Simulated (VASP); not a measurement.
**LaAl15N15 (a cell with a defect): single point with PBE**

LaAl15N15 (a cell with a defect):

```
Al La N
1.0
     6.25951    0.00000    0.00000
    -3.12976    5.42090    0.00000
     0.00000    0.00000   10.03481
Al La N
15 1 15
Direct
  0.32965 0.17442 0.17949
  0.33589 0.13625 0.75563
  0.16505 0.34894 0.99869
  0.34554 0.71623 0.23707
  0.13635 0.81749 0.51888
  0.35112 0.67385 0.76854
  0.14796 0.82315 0.99250
  0.82960 0.17962 0.24242
  0.71736 0.34731 0.51482
  0.82480 0.15023 0.75795
  0.67359 0.34081 0.99299
  0.82386 0.67061 0.24563
  0.68887 0.87176 0.49961
  0.81760 0.65260 0.75602
  0.67309 0.83997 0.00489
  0.25225 0.37460 0.45585
  0.17784 0.36178 0.19677
  0.32722 0.16725 0.95292
  0.16436 0.10636 0.59292
  0.37062 0.78211 0.42903
  0.14876 0.84205 0.18091
  0.33901 0.67733 0.95323
  0.14421 0.77593 0.70791
  0.83978 0.18403 0.42990
  0.66340 0.33962 0.18286
  0.84027 0.17296 0.94278
  0.66659 0.32191 0.69896
  0.79976 0.64776 0.44491
  0.67529 0.85138 0.19198
  0.82023 0.66458 0.94061
  0.66364 0.82686 0.69295
```

```json
{"Program": "VASP 6.6.1", "Task": "single point", "Functional": "PBE", "Potentials or basis": "VASP PAW PBE potentials, release 64 (Al, La, N)", "Cutoff": "520 eV", "k mesh": "1 × 1 × 1", "Occupations": "fermi-dirac, width 0.01 eV", "Spin": "no spin polarisation", "Dipole correction": "no", "Charge": "3", "Further INCAR settings": "LREAL = Auto; ALGO = Normal; EDIFF = 1e-06; NBANDS = 86; NELECT = 128.0"}
```

```yaml
Largest_force: 0.079 eV/Å
```

Forces in eV/Å, atoms in the order of the input:
```
Al  -0.024 -0.010  0.012
Al   0.015 -0.010 -0.006
Al   0.011 -0.003 -0.003
Al   0.001 -0.008  0.009
Al   0.027  0.003 -0.021
Al  -0.013  0.013  0.008
Al   0.008  0.004  0.005
Al  -0.001 -0.005  0.000
Al  -0.003 -0.011  0.037
Al  -0.001 -0.008 -0.016
Al  -0.003  0.000 -0.009
Al  -0.002  0.000 -0.004
Al  -0.010 -0.012  0.008
Al   0.005  0.025 -0.008
Al   0.006  0.005 -0.008
La  -0.008  0.013 -0.063
N   -0.002  0.002 -0.006
N   -0.010 -0.007 -0.019
N   -0.028 -0.008  0.073
N    0.002  0.005 -0.001
N    0.007 -0.015  0.006
N    0.006  0.002  0.005
N    0.007 -0.036 -0.028
N    0.002  0.017 -0.024
N   -0.008  0.003  0.008
N   -0.005  0.007  0.037
N   -0.005  0.015  0.014
N    0.001  0.017 -0.004
N    0.017  0.009  0.000
N   -0.004 -0.007 -0.002
N    0.011  0.002  0.001
```

Levels at points of the mesh, in eV from the Fermi level:
| k point | band 60 | band 61 | band 62 | band 63 | band 64 | band 65 | band 66 | band 67 | band 68 | band 69 |
| --- | --- | --- | --- | --- | --- | --- | --- | --- | --- | --- |
| (0.00, 0.00, 0.00) | -1.51 | -1.41 | -1.27 | -1.17 | -0.29 | 0.30 | 1.91 | 2.52 | 2.81 | 3.12 |

Wall time 2.8 min on 1 thread of Intel Xeon 8481C (shared host), peak memory 0.43 GiB.

Caveat: the k points lie up to 1.16 Å⁻¹ apart, too coarse for converged energies, forces and pressures; the cell carries a net charge on a neutralising background, which shifts energy and pressure; the cell is charged against a uniform background, so pressure and absolute levels hang on convention; spin-orbit coupling is left out, which moves the levels of the heavy elements.
